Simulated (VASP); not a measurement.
# Si2Mo (I4/mmm) in VASP: a series of runs

Si2Mo is run at these levels: LDA; tasks: single point.

All numbers are computed with VASP 6.6.1; they aren't measurements. Logs are shortened: lines on timing, memory, paths and dates and some standing lists are left out, and cuts for length are marked.

## Step 1: The cell of the first run

The structure is tetragonal, space group I4/mmm (No. 139). The conventional cell has a = 3.190 Å, b = 3.190 Å, c = 7.810 Å, α = 90.00°, β = 90.00°, γ = 90.00°. Mo (site symmetry 4/mmm) has 10 Si at 2.60 to 2.62 Å and 4 Mo at 3.19 Å within 3.4 Å. Within 3.4 Å of Si (site symmetry 4mm) lie 9 Si at 2.58 to 3.19 Å and 5 Mo at 2.60 to 2.62 Å.

## Step 2: Single point, LDA

INCAR reads:

```
SYSTEM = Si2Mo
PREC     = Accurate       ! precision mode
ENCUT    = 500            ! plane-wave cutoff, eV
EDIFF    = 1E-6           ! SCF threshold, eV
ISMEAR   = 0              ! smearing method
SIGMA    = 0.1            ! smearing width, eV
LREAL    = .FALSE.        ! projectors in reciprocal space
LASPH    = .TRUE.         ! aspherical terms in the spheres
NELM     = 120            ! most SCF steps
ALGO     = Normal         ! electronic algorithm
ISIF     = 2              ! what is computed and relaxed
LWAVE    = .FALSE.        ! write WAVECAR
LCHARG   = .FALSE.        ! write CHGCAR
NBANDS   = 18             ! bands
GGA_COMPAT= .FALSE.
```

KPOINTS reads:

```
regular mesh
0
G
  8 8 8
  0 0 0
```

POSCAR reads:

```
Si2Mo
1.0
   -1.5950000000      1.5950000000      3.9050000000
    1.5950000000     -1.5950000000      3.9050000000
    1.5950000000      1.5950000000     -3.9050000000
Mo Si
1 2
Direct
    0.0000000000      0.0000000000      0.0000000000
    0.3350000000      0.3350000000      0.0000000000
    0.6650000000      0.6650000000      0.0000000000
```

Potentials or basis: VASP PAW LDA potentials, release 64 (Mo_sv, Si).

Started as:

```console
cat potpaw_LDA.64/Mo_sv/POTCAR potpaw_LDA.64/Si/POTCAR > POTCAR
mpirun -np 1 vasp_std > vasp.out
```

OUTCAR:

```text
SYSTEM = Si2Mo
   PREC = Accurate
   ENCUT = 500
   EDIFF = 1E-6
   ISMEAR = 0
   LREAL = .FALSE.
   LASPH = .TRUE.
   NELM = 120
   ISIF = 2

 ion  position               nearest neighbor table
   1  0.000  0.000  0.000-   3 2.60   2 2.60   3 2.60   2 2.60   3 2.60   2 2.60   2 2.60   3 2.60
                             2 2.62   3 2.62
   2  0.335  0.335  0.000-   3 2.58   1 2.60   1 2.60   1 2.60   1 2.60   1 2.62   3 2.62   3 2.62
                             3 2.62   3 2.62
   3  0.665  0.665  0.000-   2 2.58   1 2.60   1 2.60   1 2.60   1 2.60   1 2.62   2 2.62   2 2.62
                             2 2.62   2 2.62

  LATTYP: Found a body centered tetragonal cell.
 ALAT       =     3.1900000000
 C/A-ratio  =     2.4482758621

  Lattice vectors:

 A1 = (  -1.5950000000,   1.5950000000,   3.9050000000)
 A2 = (   1.5950000000,  -1.5950000000,   3.9050000000)
 A3 = (   1.5950000000,   1.5950000000,  -3.9050000000)

Analysis of symmetry for initial positions (statically):
=====================================================================
 Subroutine PRICEL returns:
 Original cell was already a primitive cell.

 Routine SETGRP: Setting up the symmetry group for a
 body centered tetragonal supercell.

 Subroutine GETGRP returns: Found 16 space group operations
 (whereof 16 operations were pure point group operations)
 out of a pool of 16 trial point group operations.

The static configuration has the point symmetry D_4h.

Analysis of symmetry for dynamics (positions and initial velocities):
=====================================================================
 Subroutine PRICEL returns:
 Original cell was already a primitive cell.

 Routine SETGRP: Setting up the symmetry group for a
 body centered tetragonal supercell.

 Subroutine GETGRP returns: Found 16 space group operations
 (whereof 16 operations were pure point group operations)
 out of a pool of 16 trial point group operations.

The dynamic configuration has the point symmetry D_4h.

 Subroutine INISYM returns: Found 16 space group operations
 (whereof 16 operations are pure point group operations),
 and found     1 'primitive' translations

----------------------------------------------------------------------------------------

                                     Primitive cell

  volume of cell :      39.7377

  direct lattice vectors                    reciprocal lattice vectors
    -1.595000000  1.595000000  3.905000000     0.000000000  0.313479624  0.128040973
     1.595000000 -1.595000000  3.905000000     0.313479624  0.000000000  0.128040973
     1.595000000  1.595000000 -3.905000000     0.313479624  0.313479624  0.000000000

  length of vectors
     4.509664622  4.509664622  4.509664622     0.338620681  0.338620681  0.443327136

  position of ions in fractional coordinates (direct lattice)
     0.000000000  0.000000000  0.000000000
     0.335000000  0.335000000  0.000000000
     0.665000000  0.665000000  0.000000000

  ion indices of the primitive-cell ions
   primitive index   ion index
                 1           1
                 2           2
                 3           3

----------------------------------------------------------------------------------------

 KPOINTS: regular mesh

Automatic generation of k-mesh.
 Grid dimensions read from file:
 generate k-points for:    8    8    8

 Generating k-lattice:

  Cartesian coordinates                     Fractional coordinates (reciprocal lattice)
     0.000000000  0.039184953  0.016005122     0.125000000  0.000000000 -0.000000000
     0.039184953  0.000000000  0.016005122     0.000000000  0.125000000 -0.000000000
     0.039184953  0.039184953  0.000000000     0.000000000  0.000000000  0.125000000

  Length of vectors
     0.042327585  0.042327585  0.055415892

  Shift w.r.t. Gamma in fractional coordinates (k-lattice)
     0.000000000  0.000000000  0.000000000

 Subroutine IBZKPT returns following result:
 ===========================================

 Found     59 irreducible k-points:

 Following reciprocal coordinates:
            Coordinates               Weight
  0.000000  0.000000  0.000000      1.000000
  0.125000  0.000000 -0.000000      8.000000
  0.250000  0.000000 -0.000000      8.000000
  0.375000  0.000000 -0.000000      8.000000
  0.500000  0.000000 -0.000000      4.000000
  0.125000  0.125000 -0.000000      8.000000
[... 16 lines left out ...]
  0.250000  0.125000  0.125000     16.000000
  0.375000  0.125000  0.125000      8.000000
 [... further k-points ...]
   k-points           NKPTS =     59   k-points in BZ     NKDIM =     59   number of bands    NBANDS=     18
   number of dos      NEDOS =    301   number of ions     NIONS =      3
   total plane-waves  NPLWV =  46656
   dimension x,y,z NGX =    36 NGY =   36 NGZ =   36
   dimension x,y,z NGXF=    72 NGYF=   72 NGZF=   72
   ions per type =               1   2
   NGX,Y,Z   is equivalent  to a cutoff of  13.27, 13.27, 13.27 a.u.
   NGXF,Y,Z  is equivalent  to a cutoff of  26.54, 26.54, 26.54 a.u.
 SYSTEM =  Si2Mo
   PREC   = accura    normal or accurate (medium, high low for compatibility)
   ISTART =      0    job   : 0-new  1-cont  2-samecut
   ICHARG =      2    charge: 1-file 2-atom 10-const
   ISPIN  =      1    spin polarized calculation?
   LNONCOLLINEAR =      F non collinear calculations
   LSORBIT =      F    spin-orbit coupling
   LASPH  =      T    aspherical Exc in radial PAW
   ENCUT  =  500.0 eV  36.75 Ry    6.06 a.u.   8.22  8.22  8.22*2*pi/ulx,y,z
   NELM   =    120;   NELMIN=  2; NELMDL= -5     # of ELM steps
   EDIFF  = 0.1E-05   stopping-criterion for ELM
   LREAL  =      F    real-space projection
   EDIFFG = 0.1E-04   stopping-criterion for IOM
   NSW    =      0    number of steps for IOM
   IBRION =     -1    ionic relax: 0-MD 1-quasi-New 2-CG
   NFREE  =      0    steps in history (QN), initial steepest desc. (CG)
   ISIF   =      2    stress and relaxation
   ISYM   =      2    0-nonsym 1-usesym 2-fastsym
   POTIM  = 0.5000    time-step for ionic-motion
   TEBEG  =    0.0;   TEEND  =   0.0 temperature during run
   PSTRESS=    0.0 pullay stress
   NELECT =      22.0000    total number of electrons
   NUPDOWN=      -1.0000    fix difference up-down
   EMIN   =  10.00;   EMAX   =-10.00  energy-range for DOS
   EFERMI =   0.00;   METHOD = LEGACY
   ISMEAR =     0;   SIGMA  =   0.10  broadening in eV -4-tet -1-fermi 0-gaus
   EFERMI_NEDOS =   21; number of points for ismear=-14 and -15
   IALGO  =     38    algorithm
   IMIX   =      4    mixing-type and parameters
     AMIX     =   0.40;   BMIX     =  1.00
     AMIX_MAG =   1.60;   BMIX_MAG =  1.00
  volume/ion in A,a.u.               =      13.25        89.39
  Fermi-wavevector in a.u.,A,eV,Ry     =   1.344255  2.540273 24.586012  1.807021
  Thomas-Fermi vector in A             =   2.472263
   LORBIT       =      0    0 simple, 1 ext, 2 COOP (PROOUT), +10 PAW based schemes
   GGA     = CA    functional components
   LHFCALC =     F    Hartree Fock is set to
   AEXX    =    0.0000 exact exchange contribution
   IVDW    =     0    specifies the selected vdW correction
   LEPSILON=     F    determine dielectric tensor
   LRPA    =     F    only Hartree local field effects (RPA)
 non-spin polarized calculation
 Gauss-broadening in eV      SIGMA  =   0.10
  energy-cutoff  :      500.00
  volume of cell :       39.74
 maximum number of plane-waves:      1026
 NGX is ok and might be reduce to    36

 number of electron      22.0000000 magnetization

 Free energy of the ion-electron system (eV)
  ---------------------------------------------------
  ext. energy  EPLUGINS =         0.00000000
  ---------------------------------------------------
  free energy    TOTEN  =       -25.81888412 eV

  energy without entropy =      -25.81816968  energy(sigma->0) =      -25.81852690

 E-fermi :  12.3139     XC(G=0): -12.6105

 val. band max:       12.0928304377   @ k =   0.5000   0.5000   0.3750
 cond. band min:      12.3612874430   @ k =  -0.3750   0.5000   0.3750
 fundamental gap:      0.2684570053
 Fermi energy:        12.3138861052

 k-point     1 :       0.0000    0.0000    0.0000
  band No.  band energies     occupation
      1     -47.9723      2.00000
      2     -22.3304      2.00000
      3     -22.2353      2.00000
      4     -22.2353      2.00000
      5      -1.0792      2.00000
      6       5.9397      2.00000
[... 10 lines left out ...]
     17      17.5612      0.00000
     18      17.5612      0.00000

 k-point     2 :       0.1250    0.0000   -0.0000
  band No.  band energies     occupation
      1     -47.9693      2.00000
      2     -22.3274      2.00000
      3     -22.2760      2.00000
      4     -22.2316      2.00000
      5      -0.7936      2.00000
      6       5.9502      2.00000
[... 10 lines left out ...]
     17      17.8666      0.00000
     18      18.9609      0.00000

 k-point     3 :       0.2500    0.0000   -0.0000
  band No.  band energies     occupation
      1     -47.9622      2.00000
      2     -22.3731      2.00000
      3     -22.3199      2.00000
      4     -22.2225      2.00000
      5       0.0291      2.00000
      6       5.6016      2.00000
[... 10 lines left out ...]
     17      19.2880      0.00000
     18      21.3843      0.00000

 k-point     4 :       0.3750    0.0000   -0.0000
  band No.  band energies     occupation
      1     -47.9551      2.00000
      2     -22.4685      2.00000
      3     -22.3126      2.00000
      4     -22.2133      2.00000
      5       1.2903      2.00000
      6       4.3876      2.00000
[... 10 lines left out ...]
     17      19.1727      0.00000
     18      20.9232      0.00000

 k-point     5 :       0.5000    0.0000   -0.0000
  band No.  band energies     occupation
      1     -47.9521      2.00000
      2     -22.5076      2.00000
      3     -22.3095      2.00000
      4     -22.2095      2.00000
      5       2.7781      2.00000
      6       2.8754      2.00000
[... 10 lines left out ...]
     17      18.7989      0.00000
     18      19.5222      0.00000

 k-point     6 :       0.1250    0.1250   -0.0000
  band No.  band energies     occupation
      1     -47.9663      2.00000
      2     -22.3260      2.00000
      3     -22.2744      2.00000
      4     -22.2694      2.00000
      5      -0.4364      2.00000
      6       5.6148      2.00000
[... 10 lines left out ...]
     17      18.9871      0.00000
     18      19.1942      0.00000

 k-point     7 :       0.2500    0.1250   -0.0000
  band No.  band energies     occupation
      1     -47.9593      2.00000
      2     -22.3685      2.00000
      3     -22.3185      2.00000
      4     -22.2618      2.00000
      5       0.4258      2.00000
      6       5.2242      2.00000
[... 10 lines left out ...]
     17      19.2650      0.00000
     18      20.7481      0.00000

 k-point     8 :       0.3750    0.1250   -0.0000
  band No.  band energies     occupation
      1     -47.9522      2.00000
      2     -22.4628      2.00000
      3     -22.3100      2.00000
      4     -22.2518      2.00000
      5       1.6801      2.00000
      6       4.2867      2.00000
[... 10 lines left out ...]
     17      19.8586      0.00000
     18      21.1615      0.00000
[... 229 lines left out ...]
     17      18.4882      0.00000
     18      20.9405      0.00000

 k-point    20 :      -0.3750    0.3750    0.0000
  band No.  band energies     occupation
      1     -47.9387      2.00000
      2     -22.4379      2.00000
      3     -22.4299      2.00000
      4     -22.2867      2.00000
      5       2.4280      2.00000
      6       6.0344      2.00000
[... 10 lines left out ...]
     17      17.6823      0.00000
     18      20.6458      0.00000

 k-point    21 :       0.5000    0.5000   -0.0000
  band No.  band energies     occupation
      1     -47.9330      2.00000
      2     -22.4668      2.00000
      3     -22.4628      2.00000
      4     -22.2798      2.00000
      5       3.1927      2.00000
      6       5.6583      2.00000
[... 10 lines left out ...]
     17      17.8544      0.00000
     18      20.2256      0.00000

 k-point    22 :       0.1250    0.1250    0.1250
  band No.  band energies     occupation
      1     -47.9524      2.00000
      2     -22.3612      2.00000
      3     -22.3504      2.00000
      4     -22.3059      2.00000
      5       0.8699      2.00000
      6       5.8429      2.00000
[... 10 lines left out ...]
     17      17.6399      0.00000
     18      20.8243      0.00000

 k-point    23 :       0.2500    0.1250    0.1250
  band No.  band energies     occupation
      1     -47.9455      2.00000
      2     -22.4485      2.00000
      3     -22.3434      2.00000
      4     -22.2980      2.00000
      5       1.9824      2.00000
      6       4.8179      2.00000
[... 10 lines left out ...]
     17      18.9832      0.00000
     18      20.5751      0.00000

 k-point    24 :       0.3750    0.1250    0.1250
  band No.  band energies     occupation
      1     -47.9426      2.00000
      2     -22.4863      2.00000
      3     -22.3385      2.00000
      4     -22.2947      2.00000
      5       3.0932      2.00000
      6       3.6656      2.00000
[... 10 lines left out ...]
     17      19.2299      0.00000
     18      20.8531      0.00000

 [... further k-points ...]

------------------------ aborting loop because EDIFF is reached ----------------------------------------

  FORCE on cell =-STRESS in cart. coord.  units (eV):
  Direction    XX          YY          ZZ          XY          YZ          ZX
  --------------------------------------------------------------------------------------
  -------------------------------------------------------------------------------------
  Total       -0.6117054     -0.6117054     -0.6918870      0.0000000      0.0000000     -0.0000000
  in kB      -24.6632591    -24.6632591    -27.8960918      0.0000000      0.0000000     -0.0000000
  external PRESSURE =     -25.7408700 kB  Pullay stress =       0.0000000 kB

 VOLUME and BASIS-vectors are now :
 -----------------------------------------------------------------------------
  energy-cutoff  :      500.00
  volume of cell :       39.74
      direct lattice vectors                 reciprocal lattice vectors
    -1.595000000  1.595000000  3.905000000     0.000000000  0.313479624  0.128040973
     1.595000000 -1.595000000  3.905000000     0.313479624  0.000000000  0.128040973
     1.595000000  1.595000000 -3.905000000     0.313479624  0.313479624  0.000000000

 POSITION                                       TOTAL-FORCE (eV/Angst)
 -----------------------------------------------------------------------------------
      0.00000      0.00000      0.00000        -0.000000     -0.000000     -0.000000
      0.00000      0.00000      2.61635        -0.000000     -0.000000      0.081456
      0.00000      0.00000      5.19365         0.000000      0.000000     -0.081456
 -----------------------------------------------------------------------------------
    total drift:                                0.000000     -0.000000     -0.000000

  FREE ENERGIE OF THE ION-ELECTRON SYSTEM (eV)
  ---------------------------------------------------
  free  energy   TOTEN  =       -25.8188841155 eV

  energy  without entropy=      -25.8181696764  energy(sigma->0) =      -25.81852690
```

Wall time 26 s (1 thread of Intel Xeon (Emerald Rapids), shared host); peak memory 0.19 GiB.

Results:

* Free energy: -25.8189 eV
* Pressure: -2.6 GPa
* Largest force: 0.081 eV/Å
* Band gap on the k mesh: zero (bands 11 and 12 overlap by 0.97 eV)

Forces in eV/Å, atoms in the order of the input:
```
Mo   0.000  0.000  0.000
Si   0.000  0.000  0.081
Si   0.000  0.000 -0.081
```

Stress tensor (GPa, compression positive):
```
-2.47  0.00  0.00
 0.00 -2.47  0.00
 0.00  0.00 -2.79
```

Levels at points of the mesh, in eV from the Fermi level:
```tsv
k point	band 9	band 10	band 11	band 12	band 13	band 14
(0.00, 0.00, 0.00)	-2.58	-2.58	0.45	3.25	3.28	3.61
(0.50, 0.00, 0.00)	-2.56	-2.54	-0.45	2.33	3.17	4.19
(0.50, 0.50, 0.00)	-4.41	-3.02	-1.09	2.38	2.82	3.24
(0.50, 0.50, 0.50)	-0.52	-0.52	-0.40	-0.40	0.59	4.81
```

## Step 3: Single point, LDA

This run uses another cell than the first one, of 13.06 Å³/atom.

INCAR reads:

```
PREC = Accurate ; ENCUT = 500
EDIFF = 1E-6 ; ISMEAR = 0
SIGMA = 0.1 ; LREAL = False
LASPH = True ; NELM = 120
ALGO = Normal ; ISIF = 2
LWAVE = False ; LCHARG = True
GGA = CA ; LELF = True
LVHAR = True ; NBANDS = 18
GGA_COMPAT = False
```

KPOINTS reads:

```
Automatic mesh
0
Gamma
  18 18 18
```

POSCAR reads:

```
Si2Mo
1.0
   -1.5871688265      1.5871688265      3.8890365511
    1.5871688265     -1.5871688265      3.8890365511
    1.5871688265      1.5871688265     -3.8890365511
Mo Si
1 2
Direct
    0.0000000000      0.0000000000      0.0000000000
    0.3352218159      0.3352218159      0.0000000000
    0.6647781841      0.6647781841      0.0000000000
```

Potentials or basis: VASP PAW LDA potentials, release 64 (Mo_sv, Si).

Started as:

```console
cat potpaw_LDA.64/Mo_sv/POTCAR potpaw_LDA.64/Si/POTCAR > POTCAR
mpirun -np 1 vasp_std > vasp.out
```

It took 4 min on 1 thread of Intel Xeon (Emerald Rapids), shared host; peak memory 0.41 GiB.

It converged, with:

```yaml
Free_energy: -25.8195 eV
Pressure: 0.6 GPa
Largest_force: 0.011 eV/Å
Band_gap_on_the_k_mesh: zero (bands 11 and 12 overlap by 0.94 eV)
```

Forces on the atoms (eV/Å):
```
Mo   0.000  0.000  0.000
Si   0.000  0.000 -0.011
Si   0.000  0.000  0.011
```

Levels at points of the mesh, in eV from the Fermi level:
```csv
k point,band 7,band 8,band 9,band 10,band 11,band 12,band 13,band 14,band 15,band 16
"(0.00, 0.00, 0.00)",-3.36,-3.20,-2.67,-2.67,0.39,3.19,3.29,3.59,3.59,4.21
"(0.50, 0.00, 0.00)",-5.05,-4.51,-2.66,-2.65,-0.53,2.32,3.15,4.24,4.25,5.58
"(0.50, 0.50, 0.00)",-5.68,-5.17,-4.51,-3.15,-1.16,2.37,2.82,3.24,3.45,4.83
"(0.50, 0.50, 0.50)",-3.69,-2.26,-0.60,-0.60,-0.45,-0.45,0.53,4.80,5.32,6.12
```

The gap in the log of VASP goes by the Fermi energy; the results here count the filled bands.